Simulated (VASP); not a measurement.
# N (P4_2/mnm) in VASP: G0W0 quasiparticle levels with r2SCAN

Aim: the G0W0 quasiparticle levels of N with r2SCAN.

Everything below comes from runs of VASP 6.6.1. Logs are shortened: lines on timing, memory, paths and dates and some standing lists are left out, and cuts for length are marked.

## 1. The cell of the first run

The structure is tetragonal, space group P4_2/mnm (No. 136). Conventional cell: a = 3.961 Å, b = 3.961 Å, c = 5.133 Å, α = 90.00°, β = 90.00°, γ = 90.00°. N (site symmetry m2m) has 1 N at 1.09 Å within 1.5 Å.

## 2. G0W0 quasiparticle levels, r2SCAN

POSCAR reads:

```
N
1.0
    3.9609740433      0.0000000000      0.0000000000
    0.0000000000      3.9609740433      0.0000000000
    0.0000000000      0.0000000000      5.1331803146
N
4
Direct
    0.9024068167      0.9024068167      0.0000000000
    0.5975931833      0.4024068167      0.5000000000
    0.0975931833      0.0975931833      0.0000000000
    0.4024068167      0.5975931833      0.5000000000
```

INCAR.step1 reads:

```
ALGO = Normal
EDIFF = 1E-8
ENCUT = 500
ISMEAR = 0
LASPH = True
LCHARG = False
LMIXTAU = True
LREAL = False
LWAVE = True
METAGGA = R2SCAN
NELM = 60
PREC = Accurate
SIGMA = 0.01
```

INCAR.step2 reads:

```
ALGO = Exact
EDIFF = 1E-8
ENCUT = 500
ISMEAR = 0
ISTART = 1
LASPH = True
LCHARG = False
LMIXTAU = True
LOPTICS = True
LREAL = False
LWAVE = True
METAGGA = R2SCAN
NBANDS = 140
NELM = 1
PREC = Accurate
SIGMA = 0.01
```

INCAR.step3 reads:

```
ALGO = EVGW0
EDIFF = 1E-8
ENCUT = 500
ENCUTGW = 80.0
ISMEAR = 0
ISTART = 1
LASPH = True
LCHARG = False
LMIXTAU = True
LREAL = False
LWAVE = False
METAGGA = R2SCAN
NBANDS = 140
NBANDSGW = 18
NELMGW = 1
NOMEGA = 96
OMEGAMAX = 20
PREC = Accurate
PRECFOCK = Fast
SIGMA = 0.01
```

KPOINTS reads:

```
k-points
0
Gamma
  6 6 4
```

Potentials or basis: VASP PAW PBE potentials, release 64 (N_GW).

Started as:

```sh
$ cat potpaw_PBE.64/N_GW/POTCAR > POTCAR
$ cp INCAR.step1 INCAR
$ mpirun -np 1 vasp_std > vasp.out
$ cp INCAR.step2 INCAR
$ mpirun -np 1 vasp_std > vasp.out
$ cp INCAR.step3 INCAR
$ mpirun -np 1 vasp_std > vasp.out
```

OUTCAR:

```text
EDIFF = 1E-8
   ENCUT = 500
   ENCUTGW = 80.0
   ISMEAR = 0
   ISTART = 1
   LASPH = True
   LREAL = False
   METAGGA = R2SCAN
   NELMGW = 1
   PREC = Accurate
   PRECFOCK = Fast

 ion  position               nearest neighbor table
   1  0.902  0.902  0.000-   3 1.09
   2  0.598  0.402  0.500-   4 1.09
   3  0.098  0.098  0.000-   1 1.09
   4  0.402  0.598  0.500-   2 1.09

  LATTYP: Found a simple tetragonal cell.
 ALAT       =     3.9609740433
 C/A-ratio  =     1.2959388924

  Lattice vectors:

 A1 = (   3.9609740433,   0.0000000000,   0.0000000000)
 A2 = (   0.0000000000,   3.9609740433,   0.0000000000)
 A3 = (   0.0000000000,   0.0000000000,   5.1331803146)

Analysis of symmetry for initial positions (statically):
=====================================================================
 Subroutine PRICEL returns:
 Original cell was already a primitive cell.

 Routine SETGRP: Setting up the symmetry group for a
 simple tetragonal supercell.

 Subroutine GETGRP returns: Found 16 space group operations
 (whereof  8 operations were pure point group operations)
 out of a pool of 16 trial point group operations.

The static configuration has the point symmetry D_2h.
 The point group associated with its full space group is D_4h.

Analysis of symmetry for dynamics (positions and initial velocities):
=====================================================================
 Subroutine PRICEL returns:
 Original cell was already a primitive cell.

 Routine SETGRP: Setting up the symmetry group for a
 simple tetragonal supercell.

 Subroutine GETGRP returns: Found 16 space group operations
 (whereof  8 operations were pure point group operations)
 out of a pool of 16 trial point group operations.

The dynamic configuration has the point symmetry D_2h.
 The point group associated with its full space group is D_4h.

 Subroutine INISYM returns: Found 16 space group operations
 (whereof  8 operations are pure point group operations),
 and found     1 'primitive' translations

----------------------------------------------------------------------------------------

                                     Primitive cell

  volume of cell :      80.5361

  direct lattice vectors                    reciprocal lattice vectors
     3.960974043  0.000000000  0.000000000     0.252463154  0.000000000  0.000000000
     0.000000000  3.960974043  0.000000000     0.000000000  0.252463154  0.000000000
     0.000000000  0.000000000  5.133180315     0.000000000  0.000000000  0.194811002

  length of vectors
     3.960974043  3.960974043  5.133180315     0.252463154  0.252463154  0.194811002

  position of ions in fractional coordinates (direct lattice)
     0.902406817  0.902406817  0.000000000
     0.597593183  0.402406817  0.500000000
     0.097593183  0.097593183  0.000000000
     0.402406817  0.597593183  0.500000000

  ion indices of the primitive-cell ions
   primitive index   ion index
                 1           1
                 2           2
                 3           3
                 4           4

----------------------------------------------------------------------------------------

 KPOINTS: k-points

Automatic generation of k-mesh.
 Grid dimensions read from file:
 generate k-points for:    6    6    4

 Generating k-lattice:

  Cartesian coordinates                     Fractional coordinates (reciprocal lattice)
     0.042077192  0.000000000  0.000000000     0.166666667  0.000000000  0.000000000
     0.000000000  0.042077192  0.000000000     0.000000000  0.166666667  0.000000000
     0.000000000  0.000000000  0.048702750     0.000000000  0.000000000  0.250000000

  Length of vectors
     0.042077192  0.042077192  0.048702750

  Shift w.r.t. Gamma in fractional coordinates (k-lattice)
     0.000000000  0.000000000  0.000000000

 Subroutine IBZKPT returns following result:
 ===========================================

 Found     30 irreducible k-points:

 Following reciprocal coordinates:
            Coordinates               Weight
  0.000000  0.000000  0.000000      1.000000
  0.166667  0.000000  0.000000      4.000000
  0.333333  0.000000  0.000000      4.000000
  0.500000  0.000000  0.000000      2.000000
  0.166667  0.166667  0.000000      4.000000
  0.333333  0.166667  0.000000      8.000000
[... 16 lines left out ...]
  0.333333  0.000000  0.500000      4.000000
  0.500000  0.000000  0.500000      2.000000
 [... further k-points ...]
   k-points           NKPTS =     30   k-points in BZ     NKDIM =    144   number of bands    NBANDS=    140
   number of dos      NEDOS =    301   number of ions     NIONS =      4
   total plane-waves  NPLWV =  36000
   dimension x,y,z NGX =    30 NGY =   30 NGZ =   40
   dimension x,y,z NGXF=    60 NGYF=   60 NGZF=   80
   ions per type =               4
   NGX,Y,Z   is equivalent  to a cutoff of  12.59, 12.59, 12.95 a.u.
   NGXF,Y,Z  is equivalent  to a cutoff of  25.18, 25.18, 25.91 a.u.
 SYSTEM =  unknown system
   PREC   = accura    normal or accurate (medium, high low for compatibility)
   ISTART =      1    job   : 0-new  1-cont  2-samecut
   ICHARG =      0    charge: 1-file 2-atom 10-const
   ISPIN  =      1    spin polarized calculation?
   LNONCOLLINEAR =      F non collinear calculations
   LSORBIT =      F    spin-orbit coupling
   LASPH  =      T    aspherical Exc in radial PAW
   ENCUT  =  500.0 eV  36.75 Ry    6.06 a.u.   7.22  7.22  9.36*2*pi/ulx,y,z
   NELM   =     60;   NELMIN=  2; NELMDL=  0     # of ELM steps
   EDIFF  = 0.1E-07   stopping-criterion for ELM
   LREAL  =      F    real-space projection
   EDIFFG = 0.1E-06   stopping-criterion for IOM
   NSW    =      0    number of steps for IOM
   IBRION =     -1    ionic relax: 0-MD 1-quasi-New 2-CG
   NFREE  =      0    steps in history (QN), initial steepest desc. (CG)
   ISIF   =      0    stress and relaxation
   ISYM   =      3    0-nonsym 1-usesym 2-fastsym
   POTIM  = 0.5000    time-step for ionic-motion
   TEBEG  =    0.0;   TEEND  =   0.0 temperature during run
   PSTRESS=    0.0 pullay stress
   NELECT =      20.0000    total number of electrons
   NUPDOWN=      -1.0000    fix difference up-down
   EMIN   =  10.00;   EMAX   =-10.00  energy-range for DOS
   EFERMI =   0.00;   METHOD = LEGACY
   ISMEAR =     0;   SIGMA  =   0.01  broadening in eV -4-tet -1-fermi 0-gaus
   EFERMI_NEDOS =   21; number of points for ismear=-14 and -15
   IALGO  =     38    algorithm
   IMIX   =      4    mixing-type and parameters
     AMIX     =   0.40;   BMIX     =  1.00
     AMIX_MAG =   1.60;   BMIX_MAG =  1.00
  volume/ion in A,a.u.               =      20.13       135.87
  Fermi-wavevector in a.u.,A,eV,Ry     =   1.029014  1.944555 14.406801  1.058870
  Thomas-Fermi vector in A             =   2.163040
   LORBIT       =      0    0 simple, 1 ext, 2 COOP (PROOUT), +10 PAW based schemes
   METAGGA = R2SCAN    functional components
   LHFCALC =     T    Hartree Fock is set to
   PRECFOCK=fast      Normal, Fast or Accurate (Low or Medium for compatibility)
   ENCUT4O =  -1.0   cutoff for four orbital integrals eV
   NKREDX  =     1    reduce k-point grid by
   NKREDY  =     1    reduce k-point grid by
   NKREDZ  =     1    reduce k-point grid by
   AEXX    =    1.0000 exact exchange contribution
   HFSCREEN=    0.0000 screening length (either q_TF or 0.3 A-1)
   HFSCREENC=   0.0000 screening length for correlation (either q_TF or 0.3 A-1)
   ENCUTFOCK=  -1.0 apply spherical cutoff to Coloumb kernel
   IVDW    =     0    specifies the selected vdW correction
   LEPSILON=     F    determine dielectric tensor
   LRPA    =     F    only Hartree local field effects (RPA)
   LRPAFORCE           =     F    calculate RPA forces
   ENCUTGW             =  80.0    cutoff for response function in eV
   ENCUTGWSOFT         =  64.0    soft cutoff for Coulomb kernel in GW response function in eV
   ENCUTLF             =  -1.0    cutoff for local field effects
   NELMGW              =     1    number of iterations in solving QP/BSE equation
   NELMHF              =     1    number of iterations in the inner HF iteration
   NKREDLFX            =     1    NKREDLFY  =   1   NKREDLFZ  =   1
 non-spin polarized calculation
 Gauss-broadening in eV      SIGMA  =   0.01
  energy-cutoff  :      500.00
  volume of cell :       80.54
 maximum number of plane-waves:      2076
 NGX is ok and might be reduce to    30
   NGX = 15   NGY = 15   NGZ = 19
 maximum number of plane-waves:       140
 NGX is ok and might be reduce to    14

 QP shifts <psi_nk| G(iteration)W_0 |psi_nk>: iteration 1
 for sc-GW calculations column KS-energies equals QP-energies in previous step
 and V_xc(KS)=  KS-energies - (<T + V_ion + V_H > + <T+V_H+V_ion>^1  + <V_x>^1)

 k-point   1 :       0.0000    0.0000    0.0000
  band No.  KS-energies  QP-energies   sigma(KS)   V_xc(KS)     V^pw_x(r,r')   Z            occupation Imag(sigma)

      1     -26.1104      27.9361     -25.0705     -21.0109     -31.0568     -13.3133       2.0000       3.0071
      2     -26.0190     -91.3075     -25.1984     -21.1577     -31.1743      16.1581       2.0000       2.8309
      3     -10.1907     -12.2681     -20.2197     -17.5517     -23.9749       0.7786       2.0000       0.0541
      4     -10.1907     -12.2681     -20.2197     -17.5517     -23.9749       0.7786       2.0000       0.0541
      5      -8.7065     -11.5788     -19.4456     -16.0725     -20.7940       0.8515       2.0000       0.0090
      6      -7.9844     -10.5374     -20.0506     -17.0651     -21.3425       0.8551       2.0000       0.0054
[... 10 lines left out ...]
     17       9.2897      10.4050      -5.4952      -6.7461      -2.9089       0.8917       0.0000      -0.0390
     18      13.1792      14.1785      -4.7502      -5.8929      -1.9226       0.8745       0.0000      -0.0643

 k-point   2 :       0.1667    0.0000    0.0000
  band No.  KS-energies  QP-energies   sigma(KS)   V_xc(KS)     V^pw_x(r,r')   Z            occupation Imag(sigma)

      1     -26.1002      -0.1017     -25.0915     -21.0275     -31.0698      -6.3974       2.0000       3.0017
      2     -26.0207     648.1672     -25.1981     -21.1551     -31.1721    -166.7526       2.0000       2.8497
      3     -10.2709     -12.3633     -20.1121     -17.4237     -23.8649       0.7783       2.0000       0.0547
      4     -10.2658     -12.3563     -20.1224     -17.4361     -23.8909       0.7782       2.0000       0.0549
      5      -8.6417     -11.4996     -19.5113     -16.1554     -20.8514       0.8516       2.0000       0.0087
      6      -8.1987     -10.8285     -19.6475     -16.5614     -21.2565       0.8521       2.0000       0.0103
[... 10 lines left out ...]
     17       9.4442      10.5784      -5.4605      -6.7354      -2.8612       0.8897       0.0000      -0.0416
     18      11.9643      13.2776      -5.2192      -6.6642      -2.4367       0.9089       0.0000      -0.1101

 k-point   3 :       0.3333    0.0000    0.0000
  band No.  KS-energies  QP-energies   sigma(KS)   V_xc(KS)     V^pw_x(r,r')   Z            occupation Imag(sigma)

      1     -26.0750     -10.1964     -25.1345     -21.0683     -31.1021      -3.9051       2.0000       2.9838
      2     -26.0291      -0.5388     -25.1915     -21.1423     -31.1614      -6.2951       2.0000       2.8979
      3     -10.4255     -12.6034     -19.9143     -17.1857     -23.6631       0.7982       2.0000       0.0561
      4     -10.4188     -12.5947     -19.9253     -17.1980     -23.6941       0.7978       2.0000       0.0563
      5      -8.4690     -11.2861     -19.6919     -16.3813     -21.0102       0.8509       2.0000       0.0079
      6      -8.2997     -10.9379     -19.6487     -16.5574     -21.1623       0.8534       2.0000       0.0089
[... 10 lines left out ...]
     17       9.9267      11.0983      -5.3911      -6.7182      -2.7423       0.8829       0.0000      -0.0549
     18      10.9916      12.3226      -5.2028      -6.6996      -2.5153       0.8892       0.0000      -0.0906

 k-point   4 :       0.5000    0.0000    0.0000
  band No.  KS-energies  QP-energies   sigma(KS)   V_xc(KS)     V^pw_x(r,r')   Z            occupation Imag(sigma)

      1     -26.0480     -10.0766     -25.1706     -21.1124     -31.1371      -3.9355       2.0000       2.9496
      2     -26.0480     -10.0766     -25.1706     -21.1124     -31.1371      -3.9355       2.0000       2.9496
      3     -10.4977     -12.7068     -19.8290     -17.0785     -23.5808       0.8032       2.0000       0.0567
      4     -10.4977     -12.7068     -19.8290     -17.0785     -23.5808       0.8032       2.0000       0.0567
      5      -8.2549     -10.8625     -19.7749     -16.7192     -21.1982       0.8534       2.0000       0.0075
      6      -8.2549     -10.8625     -19.7749     -16.7192     -21.1982       0.8534       2.0000       0.0075
[... 395 lines left out ...]
      6      -8.4969     -11.2874     -19.5388     -16.2566     -21.0793       0.8502       2.0000       0.0110
[... 10 lines left out ...]
     17      11.0650      12.1754      -4.5030      -5.7376      -1.9703       0.8995       0.0000      -0.0800
     18      11.0650      12.1754      -4.5030      -5.7376      -1.9703       0.8995       0.0000      -0.0800

 k-point  23 :       0.3333    0.0000    0.5000
  band No.  KS-energies  QP-energies   sigma(KS)   V_xc(KS)     V^pw_x(r,r')   Z            occupation Imag(sigma)

      1     -26.0515      -5.3469     -25.1639     -21.1066     -31.1329      -5.1031       2.0000       2.9401
      2     -26.0515      -5.3469     -25.1639     -21.1066     -31.1329      -5.1031       2.0000       2.9401
      3     -10.4458     -12.6558     -19.8629     -17.1096     -23.5813       0.8027       2.0000       0.0558
      4     -10.4458     -12.6558     -19.8629     -17.1096     -23.5813       0.8027       2.0000       0.0558
      5      -8.4362     -11.1575     -19.6962     -16.4964     -21.1574       0.8505       2.0000       0.0093
      6      -8.4362     -11.1575     -19.6962     -16.4964     -21.1574       0.8505       2.0000       0.0093
[... 10 lines left out ...]
     17      10.2470      11.7189      -5.7232      -7.3965      -3.0036       0.8796       0.0000      -0.0694
     18      10.2470      11.7189      -5.7232      -7.3965      -3.0036       0.8796       0.0000      -0.0694

 k-point  24 :       0.5000    0.0000    0.5000
  band No.  KS-energies  QP-energies   sigma(KS)   V_xc(KS)     V^pw_x(r,r')   Z            occupation Imag(sigma)

      1     -26.0471      -9.9632     -25.1719     -21.1139     -31.1386      -3.9635       2.0000       2.9491
      2     -26.0471      -9.9632     -25.1719     -21.1139     -31.1386      -3.9635       2.0000       2.9491
      3     -10.5288     -12.7628     -19.7610     -16.9802     -23.4646       0.8033       2.0000       0.0563
      4     -10.5288     -12.7628     -19.7610     -16.9802     -23.4646       0.8033       2.0000       0.0563
      5      -8.4100     -11.1021     -19.7595     -16.5965     -21.1818       0.8511       2.0000       0.0085
      6      -8.4100     -11.1021     -19.7595     -16.5965     -21.1818       0.8511       2.0000       0.0085
[... 10 lines left out ...]
     17       9.7922      11.4636      -6.3989      -8.3228      -3.6283       0.8687       0.0000      -0.0638
     18       9.7922      11.4636      -6.3989      -8.3228      -3.6283       0.8687       0.0000      -0.0638

 [... further k-points ...]
```

It took 16 min on 1 thread of Intel Xeon 6975P-C (Granite Rapids), shared host; peak memory 2.7 GiB.

What came out:

```yaml
Quasiparticle_gap: 13.21 eV
Least_direct_quasiparticle_gap: 13.51 eV
Band_gap_of_the_starting_levels_on_the_mesh: 7.45 eV
Least_direct_gap_of_the_starting_levels_on_the_mesh: 7.69 eV
```

Caveat: bands, screening cutoff and mesh are small and nothing is extrapolated, so the quasiparticle values aren't converged; the standard files for N, O and F lose accuracy on very short bonds.
